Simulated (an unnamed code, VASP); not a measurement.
Sr4HfO: VASP beside the unnamed code

File INCAR:

```
PREC     = Accurate       # precision mode
ENCUT    = 600            # plane-wave cutoff, eV
EDIFF    = 1E-6           # SCF threshold, eV
ISMEAR   = 0              # smearing method
SIGMA    = 0.1            # smearing width, eV
LREAL    = F              # projectors in reciprocal space
LASPH    = T              # aspherical terms in the spheres
NELM     = 100            # most SCF steps
ALGO     = Normal         # electronic algorithm
ISIF     = 3              # what is computed and relaxed
LWAVE    = F              # write WAVECAR
LCHARG   = F              # write CHGCAR
GGA      = PE             # functional
IBRION   = 2              # ionic algorithm
NSW      = 90             # ionic steps
EDIFFG   = -0.04          # ionic threshold
```

The input KPOINTS:

```
regular mesh
0
Gamma
  6 6 2
```

The input POSCAR:

```
Sr4HfO
1.0
    4.8378353500      0.0000000000      0.0000000000
   -2.4189176700      4.1896883100      0.0000000000
    0.0000000000      0.0000000000      7.8764923900
Sr Hf O
4 1 1
Direct
    0.3333333300      0.6666666700      0.2971709200
    0.6666666700      0.3333333300      0.2971709200
    0.6666666700      0.3333333300      0.7028290800
    0.3333333300      0.6666666700      0.7028290800
    0.0000000000      0.0000000000      0.5000000000
    0.0000000000      0.0000000000      0.0000000000
```

Input for the unnamed code:

```yaml
crystal:
  lattice:
    - [4.83783535, 0.0, 0.0]
    - [-2.41891767, 4.18968831, 0.0]
    - [0.0, 0.0, 7.87649239]
  atoms:
    - { symbol: Sr, position: [0.33333333, 0.66666667, 0.29717092] }
    - { symbol: Sr, position: [0.66666667, 0.33333333, 0.29717092] }
    - { symbol: Sr, position: [0.66666667, 0.33333333, 0.70282908] }
    - { symbol: Sr, position: [0.33333333, 0.66666667, 0.70282908] }
    - { symbol: Hf, position: [0.0, 0.0, 0.5] }
    - { symbol: O, position: [0.0, 0.0, 0.0] }
basis:
  ecutwfc: 420
kpoints:
  mp_grid: { grid: [6, 6, 2] }
hamiltonian:
  xc: pbe
scf:
  occupations: { method: gaussian, width: 0.1 }
  lower_state_search: "off"
output:
  forces: true
  stress: true
  eigenvalues: true
relax:
  adjacent_minimum: "off"
  f_tol: 0.04
  max_steps: 70
  cell: { stress_tol: 0.4 }
```

Alike in both runs: task relaxation of cell and atoms; functional PBE; k mesh 6 × 6 × 2; occupations gaussian, width 0.1 eV; no spin polarisation.

```csv
,VASP,unnamed code
version,VASP 6.6.1,unnamed code
potentials or method,"VASP PAW PBE potentials, release 64 (Sr_sv, Hf_pv, O), cutoff 600 eV","scalar-relativistic, plane waves, PAW"
valence electrons in the cell,56,72
```

The unnamed code gave:

- gap on the k mesh at the Fermi level, each at its own relaxed structure (eV): none
- relaxed volume (Å³/atom): 33.86
- relaxed cell length with the largest relative difference (Å): 5.853

Problem. Estimate VASP's values.

Solution. gap on the k mesh at the Fermi level, each at its own relaxed structure (eV): none; relaxed volume (Å³/atom): 33.62; relaxed cell length with the largest relative difference (Å): 5.838.

A gap of «none» marks a metal or a gap that the smearing closes. VASP's potentials hold 56 valence electrons a cell and the unnamed code's 72, so a difference there can come from the potentials and not from the codes.

The k mesh is coarse, so the values compare programs but aren't converged. Neither program's run includes spin-orbit coupling. Noted on VASP's run: the volume moved by over 15 %.

Time and hardware:

- unnamed code: 97 s of wall time on 1 thread of an Intel Xeon at 2.7 GHz, started by `dft run input.yaml --threads 1 --pin off --max-ram 2560MiB --backend cpu --events-out ev --progress --plain --runs-dir out`.

Each run was timed once on a host shared with other jobs, which can slow it. The unnamed code's time covers its whole relaxation, of 10 steps. The unnamed code was a development build. These times show the scale of the cost.
